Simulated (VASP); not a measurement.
**Cs3CdBr5: single point with r2SCAN**

Cs3CdBr5:

```
Cs Cd Br
1.0
    -4.81646    4.81646    7.99053
     4.81646   -4.81646    7.99053
     4.81646    4.81646   -7.99053
Cs Cd Br
6 2 10
Direct
  0.15659 0.65659 0.81317
  0.84341 0.34341 0.18683
  0.65659 0.84341 0.50000
  0.34341 0.15659 0.50000
  0.75000 0.75000 0.00000
  0.25000 0.25000 0.00000
  0.25000 0.75000 0.50000
  0.75000 0.25000 0.50000
  0.80234 0.30234 0.80270
  0.49964 0.99964 0.19730
  0.30234 0.49964 0.50000
  0.99964 0.80234 0.50000
  0.19766 0.69766 0.19730
  0.50036 0.00036 0.80270
  0.69766 0.50036 0.50000
  0.00036 0.19766 0.50000
  0.00000 0.00000 0.00000
  0.50000 0.50000 0.00000
```

```
Program             : VASP 6.6.1
Task                : single point
Functional          : r2SCAN
Potentials or basis : VASP PAW PBE potentials, release 64 (Cs_sv, Cd, Br)
Cutoff              : 520 eV
k mesh              : 4 × 4 × 4
Occupations         : fermi-dirac, width 0.02 eV
Spin                : no spin polarisation
```

```json
{"Pressure": "0.1 GPa", "Largest force": "0.024 eV/Å", "Band gap on the k mesh": "3.67 eV (least direct gap 3.68 eV)"}
```

Forces on the atoms (eV/Å):
```
Cs  -0.002 -0.002  0.000
Cs   0.002  0.002  0.000
Cs   0.002 -0.002  0.000
Cs  -0.002  0.002  0.000
Cs   0.000  0.000  0.000
Cs   0.000  0.000  0.000
Cd   0.000  0.000  0.000
Cd   0.000  0.000  0.000
Br   0.015  0.015 -0.012
Br  -0.015 -0.015 -0.012
Br  -0.015  0.015 -0.012
Br   0.015 -0.015 -0.012
Br  -0.015 -0.015  0.012
Br   0.015  0.015  0.012
Br   0.015 -0.015  0.012
Br  -0.015  0.015  0.012
Br   0.000  0.000  0.000
Br   0.000  0.000  0.000
```

Levels at points of the mesh, in eV from the valence-band top:
```tsv
k point	band 71	band 72	band 73	band 74	band 75	band 76	band 77	band 78
(0.00, 0.00, 0.00)	-0.13	-0.07	-0.01	-0.01	3.67	4.54	6.03	6.03
(0.50, 0.00, 0.00)	-0.13	-0.13	-0.11	-0.11	4.30	4.30	5.81	5.81
(0.50, 0.50, 0.00)	-0.15	-0.08	-0.01	0.00	4.28	4.33	5.61	5.75
(0.50, 0.50, 0.50)	-0.20	-0.04	-0.04	0.00	4.28	4.48	5.38	6.03
```

Run time: 5.9 min on 1 × NVIDIA H100 80GB with 1 thread of AMD EPYC 7R13 Processor (Zen 3) (shared host), peak memory 2.2 GiB.

Caveat: the PAW data sets were made with another functional, which shifts forces and pressure a little; spin-orbit coupling is left out, which moves the levels of the heavy elements. A k mesh can miss the band edges.
